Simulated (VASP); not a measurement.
Write the native input for VASP 6.6.1 that does the following.

| Quantity | Value |
| --- | --- |
| Task | relaxation of shape and atoms at fixed volume |
| Functional | LDA |
| Potentials or basis | VASP PAW LDA potentials, release 64 (Li_sv, Nb_sv, O) |
| Cutoff | 600 eV |
| k mesh | 6 × 6 × 6 |
| Occupations | gaussian, width 0.02 eV |
| Spin | no spin polarisation |
| Dipole correction | no |
| Further INCAR settings | ALGO = Normal; EDIFF = 1e-07; IBRION = 2; EDIFFG = -0.01; NSW = 50; ISIF = 4 |

The structure of LiNbO3 lies in POSCAR:

```
LiNbO3
1.0
    2.6472990434      1.5284188153      4.6541753698
   -2.6472990434      1.5284188153      4.6541753698
    0.0000000000     -3.0568376307      4.6541753698
Li Nb O
2 2 6
Direct
    0.2500000000      0.2500000000      0.2500000000
    0.7500000000      0.7500000000      0.7500000000
    0.0000000000      0.0000000000      0.0000000000
    0.5000000000      0.5000000000      0.5000000000
    0.1363784578      0.3636215422      0.7500000000
    0.7500000000      0.1363784578      0.3636215422
    0.3636215422      0.7500000000      0.1363784578
    0.2500000000      0.8636215422      0.6363784578
    0.8636215422      0.6363784578      0.2500000000
    0.6363784578      0.2500000000      0.8636215422
```

One way to write it, as run:

INCAR

```
ALGO = Normal
EDIFF = 1E-7
EDIFFG = -0.01
ENCUT = 600
GGA = CA
IBRION = 2
ISIF = 4
ISMEAR = 0
LASPH = T
LCHARG = F
LREAL = F
LWAVE = F
NELM = 80
NSW = 50
PREC = Accurate
SIGMA = 0.02
```

KPOINTS

```
k-points
0
Gamma
  6 6 6
```

Potentials or basis: VASP PAW LDA potentials, release 64 (Li_sv, Nb_sv, O).

Run with:

```bash
$ cat potpaw_LDA.64/Li_sv/POTCAR potpaw_LDA.64/Nb_sv/POTCAR potpaw_LDA.64/O/POTCAR > POTCAR
$ mpirun -np 1 vasp_std > vasp.out
```

It gave:

```
Energy gained by relaxing : 3.5 meV/atom
Ionic steps               : 6
Pressure after relaxing   : -12.5 GPa
Band gap on the k mesh    : 2.29 eV (least direct gap 2.42 eV)
```

Caveat: the cutoff is under 1.25 times the usual one of these potentials, so pressure, stress and relaxed cells hold a basis-set (Pulay) error.

Run time: 26 min on 1 thread of Oxide Virtual Turin-like Processor, on a shared host, peak memory 0.32 GiB.
